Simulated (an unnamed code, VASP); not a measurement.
One calculation of Ir, two programs

File INCAR:

```
  PREC = Accurate
  ENCUT = 520
  EDIFF = 1E-6
  ISMEAR = 0
  SIGMA = 0.15
  LREAL = False
  LASPH = True
  NELM = 100
  ALGO = Fast
  ISIF = 2
  LWAVE = False
  LCHARG = False
  GGA = PS
  NBANDS = 16
```

Contents of KPOINTS:

```
Automatic mesh
0
Gamma
  24 24 20
```

POSCAR

```
Ir
1.0
    0.0000000000     -1.9197000000     -1.9197000000
   -1.9197000000      0.0000000000     -1.9197000000
    1.9197000000      1.9197000000     -3.8394000000
Ir
2
Direct
    0.5159514690      0.5159514690      0.4999946635
   -0.0159514690     -0.0159514690      0.0000053365
```

Input for the unnamed code:

```yaml
crystal:
  lattice:
    - [0.0, -1.9197, -1.9197]
    - [-1.9197, 0.0, -1.9197]
    - [1.9197, 1.9197, -3.8394]
  atoms:
    - { symbol: Ir, position: [0.515951469, 0.515951469, 0.4999946635] }
    - { symbol: Ir, position: [-0.015951469, -0.015951469, 5.3365e-06] }
basis:
  ecutwfc: 420
kpoints:
  mp_grid: { grid: [24, 24, 20] }
hamiltonian:
  xc: pbesol
scf:
  occupations: { method: gaussian, width: 0.15 }
output:
  forces: true
  stress: true
  eigenvalues: true
```

Change from the starting cell: mode 4 (114.7 1/cm) frozen in, largest displacement +0.075 Å.

Alike in both runs: task single point; functional PBEsol; k mesh 24 × 24 × 20; occupations gaussian, width 0.15 eV; no spin polarisation.

|  | VASP | unnamed code |
| --- | --- | --- |
| version | VASP 6.6.1 | unnamed code |
| potentials or method | VASP PAW PBE potentials, release 64 (Ir) | scalar-relativistic, plane waves, PAW |
| plane-wave cutoff (eV) | 520 | 420 |
| valence electrons in the cell | 18 | 34 |

```tsv
	VASP	unnamed code	unnamed code less VASP
gap on the k mesh at the Fermi level (eV)	none	none	-
pressure (GPa)	-0.7	-1.7	-0.92
traceless stress, the component that is largest in VASP (GPa)	1.55	1.54	-0.009
rms of the force components (eV/Å)	0.400	0.399	-0.0011
```

VASP's potentials were made for PBE, not for PBEsol. Atom by atom the forces differ by 0.001 eV/Å (rms over components). A gap of «none» marks a metal or a gap that the smearing closes. VASP's potentials hold 18 valence electrons a cell and the unnamed code's 34, so a difference there can come from the potentials and not from the codes.

Neither program's run includes spin-orbit coupling.

How long it took:

- unnamed code: 19 s of wall time on 2 threads of an Intel Xeon 6975P-C (Granite Rapids), started by `dft run input.yaml --threads 2 --pin off --max-ram 5120MiB --backend cpu --events-out ev --progress --plain --runs-dir out`.

Each time is that of a single run on a shared host, so it is rough. A run may also have computed things that aren't shown. The unnamed code was a development build. These times show the scale of the cost.
